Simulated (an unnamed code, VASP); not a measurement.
**SrTiO3 in VASP and in the unnamed code**

```
Sr Ti O
1.0
     3.93641    0.00000    0.00000
     0.00000    3.93641    0.00000
     0.00000    0.00000    3.93641
Sr Ti O
1 1 3
Direct
  0.97739 0.00000 0.00000
  0.53572 0.50000 0.50000
  0.00041 0.50000 0.50000
  0.50829 0.00000 0.50000
  0.50829 0.50000 0.00000
```

Change from the starting cell: mode 1 frozen in at -0.038 Å and mode 7 at -0.115 Å (largest displacements).

Alike in both runs: task single point; functional PBE; k mesh 8 × 8 × 8; occupations gaussian, width 0.05 eV; no spin polarisation.

|  | VASP | unnamed code |
| --- | --- | --- |
| version | VASP 6.6.1 | unnamed code |
| potentials or method | VASP PAW PBE potentials, release 64 (Sr_sv, Ti_sv, O) | scalar-relativistic, plane waves, PAW |
| plane-wave cutoff (eV) | 520 | 520 |
| valence electrons in the cell | 40 | 40 |

```tsv
	VASP	unnamed code	unnamed code less VASP
gap on the k mesh at the Fermi level (eV)	1.84	1.88	+0.036
least direct gap on the mesh (eV)	2.35	2.37	+0.020
pressure (GPa)	2.6	1.9	-0.70
traceless stress, the component that is largest in VASP (GPa)	1.72	1.66	-0.063
rms of the force components (eV/Å)	0.302	0.281	-0.0215
```

Atom by atom the forces differ by 0.025 eV/Å (rms over components).

Cost of the runs:

|  | VASP | unnamed code |
| --- | --- | --- |
| wall time | not given | 14 s |
| run on | 1 core | 2 threads |
| processor | Intel Xeon 6975P-C (Granite Rapids) | Arm Neoverse N1 |
| launch command | `mpirun -np 1 vasp_std > vasp.out` | `dft run input.yaml --threads 2 --pin off --max-ram 4096MiB --backend cpu --events-out ev --progress --plain --runs-dir out` |

Each time is that of a single run on a shared host, so it is rough. A time includes anything else that the run computed. The unnamed code was a development build.
